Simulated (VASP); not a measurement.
Write the native input for VASP 6.6.1 that does the following.

```yaml
Task: single point
Functional: PBE
Potentials_or_basis: VASP PAW PBE potentials, release 64 (Mn_pv, Y_sv)
Cutoff: 400 eV
k_mesh: 4 × 4 × 1, shifted
Occupations: fermi-dirac, width 0.1 eV
Spin: no spin polarisation
Dipole_correction: no
Further_INCAR_settings: ALGO = Normal; EDIFF = 1e-06; NBANDS = 46; NELMDL = -8
```

The structure of YMn2 lies in POSCAR:

```
YMn2
1.0
    5.3343570000      0.0000000000      0.0000000000
   -0.0859980000      5.1249080000      0.0000000000
    0.0000000000      0.0000000000     13.4794770000
Mn Y
4 2
Direct
    0.7131160000      0.5596950000      0.0515650000
    0.9401780000      0.3312550000      0.1661630000
    0.9409800000      0.7768350000      0.1674390000
    0.2111970000      0.5758110000      0.0429830000
    0.4468810000      0.5518290000      0.2456050000
    0.4412650000      0.0630860000      0.1085530000
```

The input as run:

INCAR

```
SYSTEM = YMn2
ALGO = Normal
EDIFF = 1E-6
ENCUT = 400
GGA = PE
GGA_COMPAT = .False.
ISIF = 2
ISMEAR = -1
LASPH = .True.
LCHARG = .False.
LREAL = .False.
LWAVE = .False.
NBANDS = 46
NELM = 120
NELMDL = -8
PREC = Accurate
SIGMA = 0.1
```

KPOINTS

```
Automatic mesh
0
Gamma
  4 4 1
  0 0.5 0
```

Potentials or basis: VASP PAW PBE potentials, release 64 (Mn_pv, Y_sv).

Launch:

```bash
$ cat potpaw_PBE.64/Mn_pv/POTCAR potpaw_PBE.64/Y_sv/POTCAR > POTCAR
$ mpirun -np 1 vasp_std > vasp.out
```

It gave:

| Item | Value |
| --- | --- |
| Largest force | 1.900 eV/Å |
| Band gap on the k mesh | zero (bands 37 and 38 overlap by 0.12 eV) |

Caveat: there is no dipole correction, which matters where the two faces differ; the run has no spin polarisation.

Wall time 3.7 min on 1 thread of Intel(R) Xeon(R) Processor (Emerald Rapids), with other jobs on the host, peak memory 0.37 GiB.
